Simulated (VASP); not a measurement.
# SiGe (P1) in VASP: single point with r2SCAN

Aim: the single point of SiGe with r2SCAN.

All numbers are computed with VASP 6.6.1; they aren't measurements. Logs are shortened: lines on timing, memory, paths and dates and some standing lists are left out, and cuts for length are marked.

## Step 1: The cell of the first run

The typed cell holds 16 atoms: a = 6.413 Å, b = 6.413 Å, c = 6.413 Å, α = 90.00°, β = 90.00°, γ = 90.00°.

## Step 2: Single point, r2SCAN

Input file POSCAR:

```
SiGe
1.0
    6.4132280000      0.0000000000      0.0000000000
    0.0000000000      6.4132280000      0.0000000000
    0.0000000000      0.0000000000      6.4132280000
Ge Si
8 8
Direct
    0.0067710052     -0.0019667163     -0.0019310088
    0.0012559978      0.0022746735      0.4990256077
   -0.0007654492      0.4951702949     -0.0016091740
   -0.0000584729      0.4975315083      0.5029596640
    0.4966620554      0.0053241519      0.0023771180
    0.5040425820      0.0090531632      0.5019169754
    0.4991436450      0.4934566493     -0.0030582103
    0.5013057387      0.5010715353      0.5036217331
    0.2451897859      0.2527663136      0.2474774014
    0.2393913019      0.2498538957      0.7516015336
    0.2537817149      0.7490567932      0.2558711463
    0.2401703167      0.7508410741      0.7435082614
    0.7539976748      0.2417620269      0.2494127762
    0.7471789557      0.2398434922      0.7408966280
    0.7622886634      0.7545457607      0.2428949977
    0.7453854751      0.7512929526      0.7545345339
```

Input file INCAR.step1:

```
  ALGO = Normal
  EDIFF = 1E-4
  ENCUT = 520
  GGA = PE
  ISMEAR = -1
  LASPH = True
  LCHARG = False
  LREAL = Auto
  LWAVE = True
  NBANDS = 86
  NELM = 80
  PREC = Accurate
  SIGMA = 0.039
```

Input file INCAR.step2:

```
  ALGO = Normal
  EDIFF = 1E-7
  ENCUT = 520
  ISIF = 2
  ISMEAR = -1
  ISTART = 1
  LASPH = True
  LCHARG = True
  LELF = True
  LMIXTAU = True
  LREAL = Auto
  LVHAR = True
  LWAVE = False
  METAGGA = R2SCAN
  NBANDS = 86
  NELM = 80
  PREC = Accurate
  SIGMA = 0.039
```

Input file KPOINTS:

```
k-points
0
Gamma
  2 2 2
```

Potentials or basis: VASP PAW PBE potentials, release 64 (Ge_d, Si).

The run is started by

```sh
> cat potpaw_PBE.64/Ge_d/POTCAR potpaw_PBE.64/Si/POTCAR > POTCAR
> cp INCAR.step1 INCAR
> mpirun -np 1 vasp_std > vasp.out
> cp INCAR.step2 INCAR
> mpirun -np 1 vasp_std > vasp.out
```

OUTCAR:

```text
EDIFF = 1E-7
   ENCUT = 520
   ISIF = 2
   ISMEAR = -1
   ISTART = 1
   LASPH = True
   LREAL = Auto
   METAGGA = R2SCAN
   NELM = 80
   PREC = Accurate

 ion  position               nearest neighbor table
   1  0.007  0.998  0.998-  10 2.71  15 2.71  12 2.72   9 2.75  13 2.77  16 2.78  11 2.79  14 2.81

   2  0.001  0.002  0.499-  14 2.72  12 2.72  13 2.73  10 2.73  15 2.75   9 2.76  11 2.77  16 2.82

   3  0.999  0.495  0.998-  10 2.71   9 2.73  15 2.74  13 2.78  12 2.78  16 2.79  14 2.83  11 2.84

   4  1.000  0.498  0.503-  12 2.72  10 2.72   9 2.76  14 2.77  11 2.79  15 2.80  13 2.80  16 2.81

   5  0.497  0.005  0.002-  13 2.74   9 2.76  14 2.77  16 2.78  10 2.79  11 2.79  15 2.80  12 2.85

   6  0.504  0.009  0.502-  14 2.64  13 2.72  16 2.78  10 2.80  11 2.80   9 2.80  12 2.83  15 2.86

   7  0.499  0.493  0.997-   9 2.76  16 2.76  10 2.77  14 2.81  13 2.81  11 2.81  12 2.85  15 2.85

   8  0.501  0.501  0.504-  11 2.75  14 2.76  16 2.76  12 2.78   9 2.82  10 2.82  13 2.84  15 2.87

   9  0.245  0.253  0.247-   3 2.73   1 2.75   5 2.76   7 2.76   4 2.76   2 2.76   6 2.80   8 2.82

  10  0.239  0.250  0.752-   1 2.71   3 2.71   4 2.72   2 2.73   7 2.77   5 2.79   6 2.80   8 2.82

  11  0.254  0.749  0.256-   8 2.75   2 2.77   4 2.79   5 2.79   1 2.79   6 2.80   7 2.81   3 2.84
                            12 3.13
  12  0.240  0.751  0.744-   4 2.72   2 2.72   1 2.72   8 2.78   3 2.78   6 2.83   7 2.85   5 2.85
                            11 3.13
  13  0.754  0.242  0.249-   6 2.72   2 2.73   5 2.74   1 2.77   3 2.78   4 2.80   7 2.81   8 2.84
                            15 3.13
  14  0.747  0.240  0.741-   6 2.64   2 2.72   8 2.76   5 2.77   4 2.77   7 2.81   1 2.81   3 2.83
                            16 3.13
  15  0.762  0.755  0.243-   1 2.71   3 2.74   2 2.75   4 2.80   5 2.80   7 2.85   6 2.86   8 2.87
                            13 3.13  16 3.13
  16  0.745  0.751  0.755-   8 2.76   7 2.76   5 2.78   6 2.78   1 2.78   3 2.79   4 2.81   2 2.82
                            15 3.13  14 3.13

  LATTYP: Found a simple cubic cell.
 ALAT       =     6.4132280000

  Lattice vectors:

 A1 = (   6.4132280000,   0.0000000000,   0.0000000000)
 A2 = (   0.0000000000,   6.4132280000,   0.0000000000)
 A3 = (   0.0000000000,   0.0000000000,   6.4132280000)

Analysis of symmetry for initial positions (statically):
=====================================================================
 Subroutine PRICEL returns:
 Original cell was already a primitive cell.

 Routine SETGRP: Setting up the symmetry group for a
 simple cubic supercell.

 Subroutine GETGRP returns: Found  1 space group operations
 (whereof  1 operations were pure point group operations)
 out of a pool of 48 trial point group operations.

The static configuration has the point symmetry C_1 .

Analysis of symmetry for dynamics (positions and initial velocities):
=====================================================================
 Subroutine PRICEL returns:
 Original cell was already a primitive cell.

 Routine SETGRP: Setting up the symmetry group for a
 simple cubic supercell.

 Subroutine GETGRP returns: Found  1 space group operations
 (whereof  1 operations were pure point group operations)
 out of a pool of 48 trial point group operations.

The dynamic configuration has the point symmetry C_1 .

 Subroutine INISYM returns: Found  1 space group operations
 (whereof  1 operations are pure point group operations),
 and found     1 'primitive' translations

----------------------------------------------------------------------------------------

                                     Primitive cell

  volume of cell :     263.7728

  direct lattice vectors                    reciprocal lattice vectors
     6.413228000  0.000000000  0.000000000     0.155927717  0.000000000  0.000000000
     0.000000000  6.413228000  0.000000000     0.000000000  0.155927717  0.000000000
     0.000000000  0.000000000  6.413228000     0.000000000  0.000000000  0.155927717

  length of vectors
     6.413228000  6.413228000  6.413228000     0.155927717  0.155927717  0.155927717

  position of ions in fractional coordinates (direct lattice)
     0.006771005  0.998033284  0.998068991
     0.001255998  0.002274673  0.499025608
     0.999234551  0.495170295  0.998390826
     0.999941527  0.497531508  0.502959664
     0.496662055  0.005324152  0.002377118
     0.504042582  0.009053163  0.501916975
[... 8 lines left out ...]
     0.762288663  0.754545761  0.242894998
     0.745385475  0.751292953  0.754534534

  ion indices of the primitive-cell ions
   primitive index   ion index
                 1           1
                 2           2
                 3           3
                 4           4
                 5           5
                 6           6
[... 8 lines left out ...]
                15          15
                16          16

----------------------------------------------------------------------------------------

 KPOINTS: k-points

Automatic generation of k-mesh.
 Grid dimensions read from file:
 generate k-points for:    2    2    2

 Generating k-lattice:

  Cartesian coordinates                     Fractional coordinates (reciprocal lattice)
     0.077963858  0.000000000  0.000000000     0.500000000  0.000000000  0.000000000
     0.000000000  0.077963858  0.000000000     0.000000000  0.500000000  0.000000000
     0.000000000  0.000000000  0.077963858     0.000000000  0.000000000  0.500000000

  Length of vectors
     0.077963858  0.077963858  0.077963858

  Shift w.r.t. Gamma in fractional coordinates (k-lattice)
     0.000000000  0.000000000  0.000000000

 Subroutine IBZKPT returns following result:
 ===========================================

 Found      8 irreducible k-points:

 Following reciprocal coordinates:
            Coordinates               Weight
  0.000000  0.000000  0.000000      1.000000
  0.500000  0.000000  0.000000      1.000000
  0.000000  0.500000  0.000000      1.000000
  0.000000  0.000000  0.500000      1.000000
  0.500000  0.500000  0.000000      1.000000
  0.000000  0.500000  0.500000      1.000000
  0.500000  0.000000  0.500000      1.000000
  0.500000  0.500000  0.500000      1.000000
   k-points           NKPTS =      8   k-points in BZ     NKDIM =      8   number of bands    NBANDS=     86
   number of dos      NEDOS =    301   number of ions     NIONS =     16
   total plane-waves  NPLWV = 110592
   dimension x,y,z NGX =    48 NGY =   48 NGZ =   48
   dimension x,y,z NGXF=    96 NGYF=   96 NGZF=   96
   ions per type =               8   8
   NGX,Y,Z   is equivalent  to a cutoff of  12.44, 12.44, 12.44 a.u.
   NGXF,Y,Z  is equivalent  to a cutoff of  24.89, 24.89, 24.89 a.u.
 SYSTEM =  unknown system
   PREC   = accura    normal or accurate (medium, high low for compatibility)
   ISTART =      1    job   : 0-new  1-cont  2-samecut
   ICHARG =      0    charge: 1-file 2-atom 10-const
   ISPIN  =      1    spin polarized calculation?
   LNONCOLLINEAR =      F non collinear calculations
   LSORBIT =      F    spin-orbit coupling
   LASPH  =      T    aspherical Exc in radial PAW
   ENCUT  =  520.0 eV  38.22 Ry    6.18 a.u.  11.92 11.92 11.92*2*pi/ulx,y,z
   NELM   =     80;   NELMIN=  2; NELMDL=  0     # of ELM steps
   EDIFF  = 0.1E-06   stopping-criterion for ELM
   LREAL  =      T    real-space projection
   EDIFFG = 0.1E-05   stopping-criterion for IOM
   NSW    =      0    number of steps for IOM
   IBRION =     -1    ionic relax: 0-MD 1-quasi-New 2-CG
   NFREE  =      0    steps in history (QN), initial steepest desc. (CG)
   ISIF   =      2    stress and relaxation
   ISYM   =      2    0-nonsym 1-usesym 2-fastsym
   POTIM  = 0.5000    time-step for ionic-motion
   TEBEG  =    0.0;   TEEND  =   0.0 temperature during run
   PSTRESS=    0.0 pullay stress
   NELECT =     144.0000    total number of electrons
   NUPDOWN=      -1.0000    fix difference up-down
   EMIN   =  10.00;   EMAX   =-10.00  energy-range for DOS
   EFERMI =   0.00;   METHOD = LEGACY
   ISMEAR =    -1;   SIGMA  =   0.04  broadening in eV -4-tet -1-fermi 0-gaus
   EFERMI_NEDOS =   21; number of points for ismear=-14 and -15
   IALGO  =     38    algorithm
   IMIX   =      4    mixing-type and parameters
     AMIX     =   0.40;   BMIX     =  1.00
     AMIX_MAG =   1.60;   BMIX_MAG =  1.00
  volume/ion in A,a.u.               =      16.49       111.25
  Fermi-wavevector in a.u.,A,eV,Ry     =   1.337988  2.528431 24.357322  1.790213
  Thomas-Fermi vector in A             =   2.466494
   LORBIT       =      0    0 simple, 1 ext, 2 COOP (PROOUT), +10 PAW based schemes
   METAGGA = R2SCAN    functional components
   LHFCALC =     F    Hartree Fock is set to
   AEXX    =    0.0000 exact exchange contribution
   IVDW    =     0    specifies the selected vdW correction
   LEPSILON=     F    determine dielectric tensor
   LRPA    =     F    only Hartree local field effects (RPA)
 non-spin polarized calculation
  energy-cutoff  :      520.00
  volume of cell :      263.77
 maximum number of plane-waves:      7123
 NGX is ok and might be reduce to    48
   NGX = 23   NGY = 23   NGZ = 23

 number of electron     143.9999982 magnetization

 Free energy of the ion-electron system (eV)
  ---------------------------------------------------
  ext. energy  EPLUGINS =         0.00000000
  ---------------------------------------------------
  free energy    TOTEN  =      -171.12370791 eV

  energy without entropy =     -171.09855431  energy(sigma->0) =     -171.11113111

 E-fermi :   8.4809     XC(G=0): -12.3739

 val. band max:        7.8853814205   @ k =   0.5000   0.5000   0.0000
 cond. band min:       8.5242156736   @ k =   0.5000   0.0000   0.0000
 fundamental gap:      0.6388342530
 Fermi energy:         8.4808632413

 k-point     1 :       0.0000    0.0000    0.0000
  band No.  band energies     occupation
      1     -17.2334      2.00000
      2     -17.2328      2.00000
      3     -17.2313      2.00000
      4     -17.2292      2.00000
      5     -17.2283      2.00000
      6     -17.2224      2.00000
[... 76 lines left out ...]
     83      11.5746      0.00000
     84      11.7993      0.00000

 k-point     2 :       0.5000    0.0000    0.0000
  band No.  band energies     occupation
      1     -17.2325      2.00000
      2     -17.2324      2.00000
      3     -17.2240      2.00000
      4     -17.2212      2.00000
      5     -17.2155      2.00000
      6     -17.2139      2.00000
[... 511 lines left out ...]
     83      10.5319      0.00000
     84      10.5550      0.00000

 k-point     8 :       0.5000    0.5000    0.5000
  band No.  band energies     occupation
      1     -17.2157      2.00000
      2     -17.2145      2.00000
      3     -17.2140      2.00000
      4     -17.2104      2.00000
      5     -17.2088      2.00000
      6     -17.2081      2.00000
[... 76 lines left out ...]
     83      11.9761      0.00000
     84      12.0073      0.00000
 [bands above 84 left out]

------------------------ aborting loop because EDIFF is reached ----------------------------------------

  FORCE on cell =-STRESS in cart. coord.  units (eV):
  Direction    XX          YY          ZZ          XY          YZ          ZX
  --------------------------------------------------------------------------------------
  -------------------------------------------------------------------------------------
  Total       -2.8738446     -2.7518408     -2.1002566      0.0597474      0.0653328      0.0443483
  in kB      -17.4559631    -16.7149025    -12.7571277      0.3629107      0.3968365      0.2693752
  external PRESSURE =     -15.6426644 kB  Pullay stress =       0.0000000 kB

 VOLUME and BASIS-vectors are now :
 -----------------------------------------------------------------------------
  energy-cutoff  :      520.00
  volume of cell :      263.77
      direct lattice vectors                 reciprocal lattice vectors
     6.413228000  0.000000000  0.000000000     0.155927717  0.000000000  0.000000000
     0.000000000  6.413228000  0.000000000     0.000000000  0.155927717  0.000000000
     0.000000000  0.000000000  6.413228000     0.000000000  0.000000000  0.155927717

 POSITION                                       TOTAL-FORCE (eV/Angst)
 -----------------------------------------------------------------------------------
      0.04342      6.40061      6.40084        -0.115534     -0.104860     -0.013370
      0.00806      0.01459      3.20037        -0.016226     -0.176079     -0.107419
      6.40832      3.17564      6.40291        -0.133333      0.073736      0.015893
      6.41285      3.19078      3.22560        -0.173694      0.084746     -0.143094
      3.18521      0.03415      0.01524        -0.020331     -0.222399     -0.018066
      3.23254      0.05806      3.21891        -0.220069     -0.246746     -0.141452
[... 8 lines left out ...]
      4.88873      4.83907      1.55774        -0.129146     -0.088198      0.096149
      4.78033      4.81821      4.83900        -0.009338     -0.006943      0.039851
 -----------------------------------------------------------------------------------
    total drift:                                0.001590     -0.002863     -0.000568

  FREE ENERGIE OF THE ION-ELECTRON SYSTEM (eV)
  ---------------------------------------------------
  free  energy   TOTEN  =      -171.1237079070 eV

  energy  without entropy=     -171.0985543081  energy(sigma->0) =     -171.11113111
```

Wall time 33 min (1 thread of Oxide Virtual Turin-like, shared host); peak memory 0.36 GiB.

What came out:

* Free energy: -171.1237 eV
* Pressure: -1.6 GPa
* Largest force: 0.360 eV/Å
* Band gap on the k mesh: zero (band 72 reaches 11.17 eV, above the bottom of band 73 at 7.58 eV)

Forces in eV/Å, atoms in the order of the input:
```
Ge  -0.116 -0.105 -0.013
Ge  -0.016 -0.176 -0.107
Ge  -0.133  0.074  0.016
Ge  -0.174  0.085 -0.143
Ge  -0.020 -0.222 -0.018
Ge  -0.220 -0.247 -0.141
Ge  -0.014  0.135  0.053
Ge   0.009  0.085 -0.168
Si   0.144  0.069  0.121
Si   0.227  0.064  0.003
Si   0.161 -0.019 -0.032
Si   0.223 -0.011  0.108
Si  -0.022  0.190 -0.040
Si   0.089  0.174  0.227
Si  -0.129 -0.088  0.096
Si  -0.009 -0.007  0.040
```

Caveat: the k points lie up to 0.49 Å⁻¹ apart; the PAW data sets were made with another functional, which shifts forces and pressure a little.
